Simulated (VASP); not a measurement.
# NaF (Pm-3m) in VASP: further runs

The runs below take NaF through single point, with PBEsol, LDA.

All numbers are computed with VASP 6.6.1; they aren't measurements. Logs are shortened: lines on timing, memory, paths and dates and some standing lists are left out, and cuts for length are marked.

## Step 1: The cell of the first run

The structure is cubic, space group Pm-3m (No. 221). The conventional cell has a = 2.793 Å, b = 2.793 Å, c = 2.793 Å, α = 90.00°, β = 90.00°, γ = 90.00°. Na (site symmetry m-3m) has 8 F at 2.42 Å and 6 Na at 2.79 Å within 3.2 Å. Within 3.2 Å of F (site symmetry m-3m) lie 8 Na at 2.42 Å and 6 F at 2.79 Å.

## Step 2: Single point, PBEsol

Contents of INCAR:

```
PREC = Accurate ; ENCUT = 600
EDIFF = 1E-6 ; ISMEAR = 0
SIGMA = 0.01 ; LREAL = F
LASPH = T ; NELM = 120
ALGO = Normal ; ISIF = 2
LWAVE = F ; LCHARG = F
GGA = PS ; NBANDS = 14
GGA_COMPAT = F
```

Contents of KPOINTS:

```
regular mesh
0
Gamma
  4 4 4
```

Contents of POSCAR:

```
NaF
1.0
    2.7934851994      0.0000000000      0.0000000000
    0.0000000000      2.7934851994      0.0000000000
    0.0000000000      0.0000000000      2.7934851994
Na F
1 1
Direct
    0.0000000000      0.0000000000      0.0000000000
    0.5000000000      0.5000000000      0.5000000000
```

Potentials or basis: VASP PAW PBE potentials, release 64 (Na_pv, F).

Command:

```bash
> cat potpaw_PBE.64/Na_pv/POTCAR potpaw_PBE.64/F/POTCAR > POTCAR
> mpirun -np 1 vasp_std > vasp.out
```

OUTCAR:

```text
PREC = Accurate
   ENCUT = 600
   EDIFF = 1E-6
   ISMEAR = 0
   LREAL = F
   LASPH = T
   NELM = 120
   ISIF = 2
   GGA = PS

 ion  position               nearest neighbor table
   1  0.000  0.000  0.000-
   2  0.500  0.500  0.500-

  LATTYP: Found a simple cubic cell.
 ALAT       =     2.7934851994

  Lattice vectors:

 A1 = (   2.7934851994,   0.0000000000,   0.0000000000)
 A2 = (   0.0000000000,   2.7934851994,   0.0000000000)
 A3 = (   0.0000000000,   0.0000000000,   2.7934851994)

Analysis of symmetry for initial positions (statically):
=====================================================================
 Subroutine PRICEL returns:
 Original cell was already a primitive cell.

 Routine SETGRP: Setting up the symmetry group for a
 simple cubic supercell.

 Subroutine GETGRP returns: Found 48 space group operations
 (whereof 48 operations were pure point group operations)
 out of a pool of 48 trial point group operations.

The static configuration has the point symmetry O_h .

Analysis of symmetry for dynamics (positions and initial velocities):
=====================================================================
 Subroutine PRICEL returns:
 Original cell was already a primitive cell.

 Routine SETGRP: Setting up the symmetry group for a
 simple cubic supercell.

 Subroutine GETGRP returns: Found 48 space group operations
 (whereof 48 operations were pure point group operations)
 out of a pool of 48 trial point group operations.

The dynamic configuration has the point symmetry O_h .

 Subroutine INISYM returns: Found 48 space group operations
 (whereof 48 operations are pure point group operations),
 and found     1 'primitive' translations

----------------------------------------------------------------------------------------

                                     Primitive cell

  volume of cell :      21.7991

  direct lattice vectors                    reciprocal lattice vectors
     2.793485199  0.000000000  0.000000000     0.357975765  0.000000000  0.000000000
     0.000000000  2.793485199  0.000000000     0.000000000  0.357975765  0.000000000
     0.000000000  0.000000000  2.793485199     0.000000000  0.000000000  0.357975765

  length of vectors
     2.793485199  2.793485199  2.793485199     0.357975765  0.357975765  0.357975765

  position of ions in fractional coordinates (direct lattice)
     0.000000000  0.000000000  0.000000000
     0.500000000  0.500000000  0.500000000

  ion indices of the primitive-cell ions
   primitive index   ion index
                 1           1
                 2           2

----------------------------------------------------------------------------------------

 KPOINTS: regular mesh

Automatic generation of k-mesh.
 Grid dimensions read from file:
 generate k-points for:    4    4    4

 Generating k-lattice:

  Cartesian coordinates                     Fractional coordinates (reciprocal lattice)
     0.089493941  0.000000000  0.000000000     0.250000000  0.000000000  0.000000000
     0.000000000  0.089493941  0.000000000     0.000000000  0.250000000  0.000000000
     0.000000000  0.000000000  0.089493941     0.000000000  0.000000000  0.250000000

  Length of vectors
     0.089493941  0.089493941  0.089493941

  Shift w.r.t. Gamma in fractional coordinates (k-lattice)
     0.000000000  0.000000000  0.000000000

 Subroutine IBZKPT returns following result:
 ===========================================

 Found     10 irreducible k-points:

 Following reciprocal coordinates:
            Coordinates               Weight
  0.000000  0.000000  0.000000      1.000000
  0.250000  0.000000  0.000000      6.000000
  0.500000  0.000000  0.000000      3.000000
  0.250000  0.250000  0.000000     12.000000
  0.500000  0.250000  0.000000     12.000000
  0.500000  0.500000  0.000000      3.000000
  0.250000  0.250000  0.250000      8.000000
  0.500000  0.250000  0.250000     12.000000
  0.500000  0.500000  0.250000      6.000000
  0.500000  0.500000  0.500000      1.000000
   k-points           NKPTS =     10   k-points in BZ     NKDIM =     10   number of bands    NBANDS=     14
   number of dos      NEDOS =    301   number of ions     NIONS =      2
   total plane-waves  NPLWV =  13824
   dimension x,y,z NGX =    24 NGY =   24 NGZ =   24
   dimension x,y,z NGXF=    48 NGYF=   48 NGZF=   48
   ions per type =               1   1
   NGX,Y,Z   is equivalent  to a cutoff of  14.28, 14.28, 14.28 a.u.
   NGXF,Y,Z  is equivalent  to a cutoff of  28.57, 28.57, 28.57 a.u.
 SYSTEM =  unknown system
   PREC   = accura    normal or accurate (medium, high low for compatibility)
   ISTART =      0    job   : 0-new  1-cont  2-samecut
   ICHARG =      2    charge: 1-file 2-atom 10-const
   ISPIN  =      1    spin polarized calculation?
   LNONCOLLINEAR =      F non collinear calculations
   LSORBIT =      F    spin-orbit coupling
   LASPH  =      T    aspherical Exc in radial PAW
   ENCUT  =  600.0 eV  44.10 Ry    6.64 a.u.   5.58  5.58  5.58*2*pi/ulx,y,z
   NELM   =    120;   NELMIN=  2; NELMDL= -5     # of ELM steps
   EDIFF  = 0.1E-05   stopping-criterion for ELM
   LREAL  =      F    real-space projection
   EDIFFG = 0.1E-04   stopping-criterion for IOM
   NSW    =      0    number of steps for IOM
   IBRION =     -1    ionic relax: 0-MD 1-quasi-New 2-CG
   NFREE  =      0    steps in history (QN), initial steepest desc. (CG)
   ISIF   =      2    stress and relaxation
   ISYM   =      2    0-nonsym 1-usesym 2-fastsym
   POTIM  = 0.5000    time-step for ionic-motion
   TEBEG  =    0.0;   TEEND  =   0.0 temperature during run
   PSTRESS=    0.0 pullay stress
   NELECT =      14.0000    total number of electrons
   NUPDOWN=      -1.0000    fix difference up-down
   EMIN   =  10.00;   EMAX   =-10.00  energy-range for DOS
   EFERMI =   0.00;   METHOD = LEGACY
   ISMEAR =     0;   SIGMA  =   0.01  broadening in eV -4-tet -1-fermi 0-gaus
   EFERMI_NEDOS =   21; number of points for ismear=-14 and -15
   IALGO  =     38    algorithm
   IMIX   =      4    mixing-type and parameters
     AMIX     =   0.40;   BMIX     =  1.00
     AMIX_MAG =   1.60;   BMIX_MAG =  1.00
  volume/ion in A,a.u.               =      10.90        73.55
  Fermi-wavevector in a.u.,A,eV,Ry     =   1.412444  2.669131 27.143583  1.994997
  Thomas-Fermi vector in A             =   2.534192
   LORBIT       =      0    0 simple, 1 ext, 2 COOP (PROOUT), +10 PAW based schemes
   GGA     = PS    functional components
   LHFCALC =     F    Hartree Fock is set to
   AEXX    =    0.0000 exact exchange contribution
   IVDW    =     0    specifies the selected vdW correction
   LEPSILON=     F    determine dielectric tensor
   LRPA    =     F    only Hartree local field effects (RPA)
 non-spin polarized calculation
 Gauss-broadening in eV      SIGMA  =   0.01
  energy-cutoff  :      600.00
  volume of cell :       21.80
 maximum number of plane-waves:       743
 NGX is ok and might be reduce to    24
   NGX = 11   NGY = 11   NGZ = 11

 number of electron      14.0000006 magnetization

 Free energy of the ion-electron system (eV)
  ---------------------------------------------------
  ext. energy  EPLUGINS =         0.00000000
  ---------------------------------------------------
  free energy    TOTEN  =        -8.48002507 eV

  energy without entropy =       -8.48002507  energy(sigma->0) =       -8.48002507

 E-fermi :  -0.6360     XC(G=0): -10.1192

 val. band max:       -0.7128203936   @ k =   0.5000   0.5000   0.0000
 cond. band min:       5.2625824326   @ k =   0.0000   0.0000   0.0000
 fundamental gap:      5.9754028262
 Fermi energy:        -0.6359543759

 k-point     1 :       0.0000    0.0000    0.0000
  band No.  band energies     occupation
      1     -20.5568      2.00000
      2     -20.5568      2.00000
      3     -20.5568      2.00000
      4     -20.5017      2.00000
      5      -1.0564      2.00000
      6      -1.0564      2.00000
      7      -1.0564      2.00000
      8       5.2626      0.00000
      9      14.8646      0.00000
     10      14.8646      0.00000
     11      23.1772      0.00000
     12      23.1772      0.00000
     13      23.1772      0.00000
     14      30.5641      0.00000

 k-point     2 :       0.2500    0.0000    0.0000
  band No.  band energies     occupation
      1     -21.1132      2.00000
      2     -20.5410      2.00000
      3     -20.5410      2.00000
      4     -19.9022      2.00000
      5      -2.3839      2.00000
      6      -0.9926      2.00000
      7      -0.9926      2.00000
      8       7.0622      0.00000
      9      13.7924      0.00000
     10      16.0513      0.00000
     11      22.9842      0.00000
     12      22.9842      0.00000
     13      25.2449      0.00000
     14      25.6990      0.00000

 k-point     3 :       0.5000    0.0000    0.0000
  band No.  band energies     occupation
      1     -21.3639      2.00000
      2     -20.5252      2.00000
      3     -20.5252      2.00000
      4     -19.5984      2.00000
      5      -3.4259      2.00000
      6      -0.9271      2.00000
      7      -0.9271      2.00000
      8       9.9916      0.00000
      9      11.0661      0.00000
     10      19.0949      0.00000
     11      20.2741      0.00000
     12      22.7476      0.00000
     13      22.7476      0.00000
     14      25.3726      0.00000
[... 86 lines left out ...]
 k-point     9 :       0.5000    0.5000    0.2500
  band No.  band energies     occupation
      1     -20.7777      2.00000
      2     -20.7777      2.00000
      3     -20.6256      2.00000
      4     -19.8226      2.00000
      5      -2.5213      2.00000
      6      -2.5213      2.00000
      7      -1.6092      2.00000
      8      12.1789      0.00000
      9      14.0410      0.00000
     10      14.0410      0.00000
     11      16.6042      0.00000
     12      19.9713      0.00000
     13      19.9713      0.00000
     14      25.4798      0.00000

 k-point    10 :       0.5000    0.5000    0.5000
  band No.  band energies     occupation
      1     -20.7488      2.00000
      2     -20.7488      2.00000
      3     -20.7488      2.00000
      4     -19.6964      2.00000
      5      -2.4023      2.00000
      6      -2.4023      2.00000
      7      -2.4023      2.00000
      8      13.5361      0.00000
      9      13.5361      0.00000
     10      13.5361      0.00000
     11      18.5780      0.00000
     12      18.5780      0.00000
     13      18.5780      0.00000
     14      22.6774      0.00000

------------------------ aborting loop because EDIFF is reached ----------------------------------------

  FORCE on cell =-STRESS in cart. coord.  units (eV):
  Direction    XX          YY          ZZ          XY          YZ          ZX
  --------------------------------------------------------------------------------------
  -------------------------------------------------------------------------------------
  Total        0.1702487      0.1702487      0.1702487     -0.0000000      0.0000000     -0.0000000
  in kB       12.5128210     12.5128210     12.5128210     -0.0000000      0.0000000     -0.0000000
  external PRESSURE =      12.5128210 kB  Pullay stress =       0.0000000 kB

 VOLUME and BASIS-vectors are now :
 -----------------------------------------------------------------------------
  energy-cutoff  :      600.00
  volume of cell :       21.80
      direct lattice vectors                 reciprocal lattice vectors
     2.793485199  0.000000000  0.000000000     0.357975765  0.000000000  0.000000000
     0.000000000  2.793485199  0.000000000     0.000000000  0.357975765  0.000000000
     0.000000000  0.000000000  2.793485199     0.000000000  0.000000000  0.357975765

 POSITION                                       TOTAL-FORCE (eV/Angst)
 -----------------------------------------------------------------------------------
      0.00000      0.00000      0.00000         0.000000      0.000000      0.000000
      1.39674      1.39674      1.39674         0.000000      0.000000      0.000000
 -----------------------------------------------------------------------------------
    total drift:                                0.000000      0.000000     -0.000000

  FREE ENERGIE OF THE ION-ELECTRON SYSTEM (eV)
  ---------------------------------------------------
  free  energy   TOTEN  =        -8.4800250736 eV

  energy  without entropy=       -8.4800250736  energy(sigma->0) =       -8.48002507
```

Run time: 3.9 s. Hardware: 1 thread of AMD EPYC 9R45 (Zen 5), shared host; peak memory 0.1 GiB.

Results:

```yaml
Free_energy: -8.4800 eV
Pressure: 1.3 GPa
Band_gap_on_the_k_mesh: 5.98 eV, indirect (least direct gap 6.32 eV)
```

Caveat: the k points lie up to 0.56 Å⁻¹ apart; the PAW data sets were made with another functional, which shifts forces and pressure a little.

## Step 3: Single point, LDA

Contents of INCAR:

```
SYSTEM = NaF
ALGO     = Normal         ! electronic algorithm
EDIFF    = 1E-6           ! SCF threshold, eV
ENCUT    = 600            ! plane-wave cutoff, eV
GGA_COMPAT= .FALSE.      
ISIF     = 2              ! what is computed and relaxed
ISMEAR   = 0              ! smearing method
LASPH    = .TRUE.         ! aspherical terms in the spheres
LCHARG   = .FALSE.        ! write CHGCAR
LREAL    = .FALSE.        ! projectors in reciprocal space
LWAVE    = .FALSE.        ! write WAVECAR
NBANDS   = 14             ! bands
NELM     = 120            ! most SCF steps
PREC     = Accurate       ! precision mode
SIGMA    = 0.01           ! smearing width, eV
```

Contents of KPOINTS:

```
k-points
0
G
  4 4 4
  0 0 0
```

POSCAR is that of step 2.

Potentials or basis: VASP PAW LDA potentials, release 64 (Na_pv, F).

Command:

```bash
> cat potpaw_LDA.64/Na_pv/POTCAR potpaw_LDA.64/F/POTCAR > POTCAR
> mpirun -np 1 vasp_std > vasp.out
```

Run time: 3.4 s. Hardware: 1 thread of AMD EPYC 9R45 (Zen 5), shared host; peak memory 0.08 GiB.

It converged, with:

```
Free energy            : -9.0548 eV
Pressure               : -3.7 GPa
Band gap on the k mesh : 5.77 eV, indirect (least direct gap 6.12 eV)
```

Levels at points of the mesh, in eV from the valence-band top:
| k point | band 5 | band 6 | band 7 | band 8 | band 9 | band 10 |
| --- | --- | --- | --- | --- | --- | --- |
| (0.00, 0.00, 0.00) | -0.35 | -0.35 | -0.35 | 5.77 | 15.29 | 15.29 |
| (0.50, 0.00, 0.00) | -2.77 | -0.22 | -0.22 | 10.49 | 11.53 | 19.43 |
| (0.50, 0.50, 0.00) | -1.95 | -1.95 | 0.00 | 11.54 | 14.86 | 14.86 |
| (0.50, 0.50, 0.50) | -1.71 | -1.71 | -1.71 | 13.95 | 13.95 | 13.95 |

Caveat: the k points lie up to 0.56 Å⁻¹ apart. LDA gaps usually lie below the measured ones, often by a third to a half.
